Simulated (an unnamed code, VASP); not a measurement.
## Cs: VASP beside the unnamed code

INCAR

```
SYSTEM = Cs
  PREC = Accurate
  ENCUT = 520
  EDIFF = 1E-6
  ISMEAR = -1
  SIGMA = 0.1
  LREAL = .FALSE.
  LASPH = .TRUE.
  NELM = 60
  ALGO = Normal
  ISIF = 2
  LWAVE = .FALSE.
  LCHARG = .FALSE.
  NBANDS = 26
```

The input KPOINTS:

```
regular mesh
0
G
  8 8 3
  0 0 0
```

The input POSCAR:

```
Cs
1.0
    5.0684505565      0.0000000000      0.0000000000
   -2.5342252783      4.3894069398      0.0000000000
    0.0000000000      0.0000000000     16.6091561759
Cs
4
Direct
    0.0000000000      1.0000000000      0.0000000000
    0.0000000000      1.0000000000      0.5000000000
    0.3333333333      0.6666666667      0.2500000000
    0.6666666667      0.3333333333      0.7500000000
```

Input for the unnamed code:

```yaml
crystal:
  lattice:
    - [5.0684505565, 0.0, 0.0]
    - [-2.5342252783, 4.3894069398, 0.0]
    - [0.0, 0.0, 16.6091561759]
  atoms:
    - { symbol: Cs, position: [0.0, 1.0, 0.0] }
    - { symbol: Cs, position: [0.0, 1.0, 0.5] }
    - { symbol: Cs, position: [0.3333333333, 0.6666666667, 0.25] }
    - { symbol: Cs, position: [0.6666666667, 0.3333333333, 0.75] }
hamiltonian:
  xc: lda
  pseudopotentials:
    kind: paw
    paw:
      Cs: "pseudopotentials/Cs.paw"
basis:
  ecutwfc: 420
  fft_grid_basis: typed
kpoints:
  mp_grid: { grid: [8, 8, 3], shift: [0, 0, 0] }
magnetization:
  spin_polarized: false
scf:
  occupations: { method: fermi_dirac, width: 0.1 }
  lower_state_search: "off"
output:
  stress: true
```

Alike in both runs: task single point; functional LDA; k mesh 8 × 8 × 3; occupations fermi-dirac, width 0.1 eV; no spin polarisation.

```csv
,VASP,unnamed code
version,VASP 6.6.1,unnamed code
potentials or method,"VASP PAW LDA potentials, release 64 (Cs_sv), cutoff 520 eV","plane waves (420 eV) with PAW, scalar-relativistic"
valence electrons in the cell,36,36
```

|  | VASP | unnamed code | unnamed code less VASP |
| --- | --- | --- | --- |
| pressure (GPa) | 0.1 | 0.1 | +0.01 |

LDA's correlation is that of Perdew and Zunger in VASP and of Perdew and Wang (1992) in the unnamed code.

Neither program's run includes spin-orbit coupling.
